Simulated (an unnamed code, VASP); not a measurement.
## Pd in VASP and in the unnamed code

POSCAR

```
Pd
1.0
   -1.4903440701      1.4903440701      1.4903440701
    1.4903440701     -1.4903440701      1.4903440701
    1.4903440701      1.4903440701     -1.4903440701
Pd
1
Direct
    0.0000000000      0.0000000000      0.0000000000
```

The input INCAR.step1:

```
SYSTEM = Pd
PREC = Accurate ; ENCUT = 520
ISMEAR = -1 ; SIGMA = 0.05
LREAL = .False. ; LASPH = .True.
NELM = 150 ; ISPIN = 2
MAGMOM = 0.5 ; LMAXMIX = 4
NBANDS = 15 ; GGA = PE
ALGO = Normal ; EDIFF = 1E-4
LWAVE = .True. ; LCHARG = .False.
```

File INCAR.step2:

```
SYSTEM = Pd
PREC = Accurate ; ENCUT = 520
EDIFF = 1E-6 ; ISMEAR = -1
SIGMA = 0.05 ; LREAL = .False.
LASPH = .True. ; NELM = 150
ALGO = Normal ; ISIF = 2
LWAVE = .False. ; LCHARG = .False.
ISPIN = 2 ; MAGMOM = 0.5
LORBIT = 11 ; LMAXMIX = 4
METAGGA = R2SCAN ; LMIXTAU = .True.
NBANDS = 15 ; ISTART = 1
```

The input KPOINTS:

```
regular mesh
0
Gamma
  16 16 16
  0 0 0
```

Input for the unnamed code:

```yaml
crystal:
  lattice:
    - [-1.4903440701, 1.4903440701, 1.4903440701]
    - [1.4903440701, -1.4903440701, 1.4903440701]
    - [1.4903440701, 1.4903440701, -1.4903440701]
  atoms:
    - { symbol: Pd, position: [0.0, 0.0, 0.0], spin: 0.5 }
hamiltonian:
  xc: r2scan
  pseudopotentials:
    kind: paw
    paw:
      Pd: "pseudopotentials/Pd.paw"
basis:
  ecutwfc: 500
  fft_grid_basis: typed
kpoints:
  mp_grid: { grid: [16, 16, 16], shift: [0, 0, 0] }
magnetization:
  spin_polarized: true
scf:
  occupations: { method: fermi_dirac, width: 0.05 }
  lower_state_search: "off"
output:
  stress: true
```

Alike in both runs: task single point; functional r2SCAN; k mesh 16 × 16 × 16; occupations fermi-dirac, width 0.05 eV; collinear spin.

|  | VASP | unnamed code |
| --- | --- | --- |
| version | VASP 6.6.1 | unnamed code |
| potentials or method | VASP PAW PBE potentials, release 64 (Pd) | plane waves (500 eV) with PAW, scalar-relativistic |
| plane-wave cutoff (eV) | 520 | 500 |
| valence electrons in the cell | 10 | 18 |

```tsv
	VASP	unnamed code	unnamed code less VASP
net moment per atom (μB)	0.00	0.00	0.000
```

VASP's potentials were made for PBE, not for r2SCAN. The functional is the same, so the differences come from potentials, cutoffs and numerics. VASP's potentials hold 10 valence electrons a cell and the unnamed code's 18, so a difference there can come from the potentials and not from the codes. The unnamed code's warnings: seeded moment not kept, stability check not made.

Run times:

- unnamed code: 21 s of wall time on 1 thread of an Intel Xeon Platinum 8259CL (Skylake/Cascade Lake), started by `dft run input.yaml --threads 1 --pin off --max-ram 3584MiB --backend cpu --events-out ev --progress --plain --runs-dir out`.

Each time is that of a single run on a host shared with other jobs, which can slow it. A run may also have computed things that aren't shown. The unnamed code was a development build.
